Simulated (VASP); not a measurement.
# TaSi (rocksalt type) (Fm-3m) in VASP: single point with PBE

Aim: the single point of TaSi (rocksalt type) with PBE.

All numbers are computed with VASP 6.6.1; they aren't measurements. Logs are shortened: lines on timing, memory, paths and dates and some standing lists are left out, and cuts for length are marked.

## (1) The cell of the first run

The structure is cubic, space group Fm-3m (No. 225). Conventional cell: a = 5.150 Å, b = 5.150 Å, c = 5.150 Å, α = 90.00°, β = 90.00°, γ = 90.00°. Within 3.4 Å of Ta (site symmetry m-3m) lie 6 Si at 2.57 Å. Within 3.4 Å of Si (site symmetry m-3m) lie 6 Ta at 2.57 Å.

## (2) Single point, PBE (17.07 Å³/atom)

INCAR reads:

```
PREC     = Accurate       # precision mode
ENCUT    = 500            # plane-wave cutoff, eV
EDIFF    = 1E-6           # SCF threshold, eV
ISMEAR   = -1             # smearing method
SIGMA    = 0.05           # smearing width, eV
LREAL    = F              # projectors in reciprocal space
LASPH    = T              # aspherical terms in the spheres
NELM     = 120            # most SCF steps
ALGO     = Normal         # electronic algorithm
ISIF     = 2              # what is computed and relaxed
LWAVE    = F              # write WAVECAR
LCHARG   = T              # write CHGCAR
GGA      = PE             # functional
LELF     = T              # ELF
LVHAR    = T            
NBANDS   = 14             # bands
GGA_COMPAT= F
```

KPOINTS reads:

```
Automatic mesh
0
Gamma
  14 14 14
```

POSCAR reads:

```
TaSi
1.0
    0.0000000000      2.5749161077      2.5749161077
    2.5749161077      0.0000000000      2.5749161077
    2.5749161077      2.5749161077      0.0000000000
Ta Si
1 1
Direct
    0.0000000000      0.0000000000      0.0000000000
    0.5000000000      0.5000000000      0.5000000000
```

Potentials or basis: VASP PAW PBE potentials, release 64 (Ta_pv, Si).

On the command line:

```sh
$ cat potpaw_PBE.64/Ta_pv/POTCAR potpaw_PBE.64/Si/POTCAR > POTCAR
$ mpirun -np 1 vasp_std > vasp.out
```

OUTCAR:

```text
PREC = Accurate
   ENCUT = 500
   EDIFF = 1E-6
   ISMEAR = -1
   LREAL = F
   LASPH = T
   NELM = 120
   ISIF = 2
   GGA = PE

 ion  position               nearest neighbor table
   1  0.000  0.000  0.000-   2 2.57   2 2.57   2 2.57   2 2.57   2 2.57   2 2.57
   2  0.500  0.500  0.500-   1 2.57   1 2.57   1 2.57   1 2.57   1 2.57   1 2.57

  LATTYP: Found a face centered cubic cell.
 ALAT       =     5.1498322154

  Lattice vectors:

 A1 = (   0.0000000000,   2.5749161077,   2.5749161077)
 A2 = (   2.5749161077,   0.0000000000,   2.5749161077)
 A3 = (   2.5749161077,   2.5749161077,   0.0000000000)

Analysis of symmetry for initial positions (statically):
=====================================================================
 Subroutine PRICEL returns:
 Original cell was already a primitive cell.

 Routine SETGRP: Setting up the symmetry group for a
 face centered cubic supercell.

 Subroutine GETGRP returns: Found 48 space group operations
 (whereof 48 operations were pure point group operations)
 out of a pool of 48 trial point group operations.

The static configuration has the point symmetry O_h .

Analysis of symmetry for dynamics (positions and initial velocities):
=====================================================================
 Subroutine PRICEL returns:
 Original cell was already a primitive cell.

 Routine SETGRP: Setting up the symmetry group for a
 face centered cubic supercell.

 Subroutine GETGRP returns: Found 48 space group operations
 (whereof 48 operations were pure point group operations)
 out of a pool of 48 trial point group operations.

The dynamic configuration has the point symmetry O_h .

 Subroutine INISYM returns: Found 48 space group operations
 (whereof 48 operations are pure point group operations),
 and found     1 'primitive' translations

----------------------------------------------------------------------------------------

                                     Primitive cell

  volume of cell :      34.1444

  direct lattice vectors                    reciprocal lattice vectors
     0.000000000  2.574916108  2.574916108    -0.194181084  0.194181084  0.194181084
     2.574916108  0.000000000  2.574916108     0.194181084 -0.194181084  0.194181084
     2.574916108  2.574916108  0.000000000     0.194181084  0.194181084 -0.194181084

  length of vectors
     3.641481281  3.641481281  3.641481281     0.336331503  0.336331503  0.336331503

  position of ions in fractional coordinates (direct lattice)
     0.000000000  0.000000000  0.000000000
     0.500000000  0.500000000  0.500000000

  ion indices of the primitive-cell ions
   primitive index   ion index
                 1           1
[... 85 lines left out ...]
   NUPDOWN=      -1.0000    fix difference up-down
   EMIN   =  10.00;   EMAX   =-10.00  energy-range for DOS
   EFERMI =   0.00;   METHOD = LEGACY
   ISMEAR =    -1;   SIGMA  =   0.05  broadening in eV -4-tet -1-fermi 0-gaus
   EFERMI_NEDOS =   21; number of points for ismear=-14 and -15
   IALGO  =     38    algorithm
   IMIX   =      4    mixing-type and parameters
     AMIX     =   0.40;   BMIX     =  1.00
     AMIX_MAG =   1.60;   BMIX_MAG =  1.00
  volume/ion in A,a.u.               =      17.07       115.21
  Fermi-wavevector in a.u.,A,eV,Ry     =   1.244511  2.351785 21.072816  1.548808
  Thomas-Fermi vector in A             =   2.378775
   LORBIT       =      0    0 simple, 1 ext, 2 COOP (PROOUT), +10 PAW based schemes
   GGA     = PE    functional components
   LHFCALC =     F    Hartree Fock is set to
   AEXX    =    0.0000 exact exchange contribution
   IVDW    =     0    specifies the selected vdW correction
   LEPSILON=     F    determine dielectric tensor
   LRPA    =     F    only Hartree local field effects (RPA)
 non-spin polarized calculation
  energy-cutoff  :      500.00
  volume of cell :       34.14
 maximum number of plane-waves:       893
   NGX = 13   NGY = 13   NGZ = 13

 number of electron      15.0000002 magnetization

 Free energy of the ion-electron system (eV)
  ---------------------------------------------------
  ext. energy  EPLUGINS =         0.00000000
  ---------------------------------------------------
  free energy    TOTEN  =       -17.33654245 eV

  energy without entropy =      -17.32806555  energy(sigma->0) =      -17.33230400

 E-fermi :   7.3250     XC(G=0): -11.6514

 val. band max:        7.3017008752   @ k =   0.5000   0.2857   0.0714
 cond. band min:       7.3318664241   @ k =  -0.4286   0.5000   0.0714
 fundamental gap:      0.0301655489
 Fermi energy:         7.3249569729

 k-point     1 :       0.0000    0.0000    0.0000
  band No.  band energies     occupation
      1     -27.6058      2.00000
      2     -27.6058      2.00000
      3     -27.6058      2.00000
      4      -4.1385      2.00000
      5       6.1217      2.00000
      6       6.1217      2.00000
      7       6.1217      2.00000
      8       6.7715      1.99997
      9       6.7715      1.99997
     10       9.6678      0.00000
     11       9.6678      0.00000
     12       9.6678      0.00000
     13      15.6411      0.00000
     14      16.0693      0.00000
[... 377 lines left out ...]
      1     -27.6821      2.00000
      2     -27.6270      2.00000
      3     -27.6249      2.00000
      4      -2.7393      2.00000
      5       3.7411      2.00000
      6       4.6870      2.00000
      7       5.4503      2.00000
      8       6.6386      2.00000
      9       7.6960      0.00120
     10       9.8649      0.00000
     11      11.4624      0.00000
     12      13.0970      0.00000
     13      15.5026      0.00000
     14      17.4008      0.00000

 [... further k-points ...]

------------------------ aborting loop because EDIFF is reached ----------------------------------------

  FORCE on cell =-STRESS in cart. coord.  units (eV):
  Direction    XX          YY          ZZ          XY          YZ          ZX
  --------------------------------------------------------------------------------------
  -------------------------------------------------------------------------------------
  Total        0.0231613      0.0231613      0.0231613     -0.0000000     -0.0000000      0.0000000
  in kB        1.0868113      1.0868113      1.0868113     -0.0000000     -0.0000000      0.0000000
  external PRESSURE =       1.0868113 kB  Pullay stress =       0.0000000 kB

 VOLUME and BASIS-vectors are now :
 -----------------------------------------------------------------------------
  energy-cutoff  :      500.00
  volume of cell :       34.14
      direct lattice vectors                 reciprocal lattice vectors
     0.000000000  2.574916108  2.574916108    -0.194181084  0.194181084  0.194181084
     2.574916108  0.000000000  2.574916108     0.194181084 -0.194181084  0.194181084
     2.574916108  2.574916108  0.000000000     0.194181084  0.194181084 -0.194181084

 POSITION                                       TOTAL-FORCE (eV/Angst)
 -----------------------------------------------------------------------------------
      0.00000      0.00000      0.00000         0.000000      0.000000      0.000000
      2.57492      2.57492      2.57492        -0.000000     -0.000000     -0.000000
 -----------------------------------------------------------------------------------
    total drift:                               -0.000000      0.000000      0.000000

  FREE ENERGIE OF THE ION-ELECTRON SYSTEM (eV)
  ---------------------------------------------------
  free  energy   TOTEN  =       -17.3365424451 eV

  energy  without entropy=      -17.3280655516  energy(sigma->0) =      -17.33230400
```

Wall time 76 s (1 thread of Intel Xeon 8481C, shared host); peak memory 0.19 GiB.

What came out:

| Quantity | Value |
| --- | --- |
| Free energy | -17.3365 eV |
| Pressure | 0.1 GPa |
| Band gap on the k mesh | zero (an odd number of electrons rules out a gap without spin polarisation) |

Levels at points of the mesh, in eV from the Fermi level:
```tsv
k point	band 3	band 4	band 5	band 6	band 7	band 8	band 9	band 10	band 11	band 12
(0.00, 0.00, 0.00)	-34.93	-11.46	-1.20	-1.20	-1.20	-0.55	-0.55	2.34	2.34	2.34
(0.50, 0.00, 0.00)	-34.95	-7.52	-6.69	-3.26	-3.26	1.71	1.71	2.41	4.25	6.62
(0.50, 0.50, 0.00)	-34.99	-8.69	-3.91	-3.29	-0.24	-0.24	0.66	1.67	2.49	2.49
```

Caveat: spin-orbit coupling is left out, which moves the levels of the heavy elements; an odd number of electrons without spin polarisation forces a metal; a magnetic or distorted state may lie lower.

The gap in the log of VASP goes by the Fermi energy; the results here count the filled bands.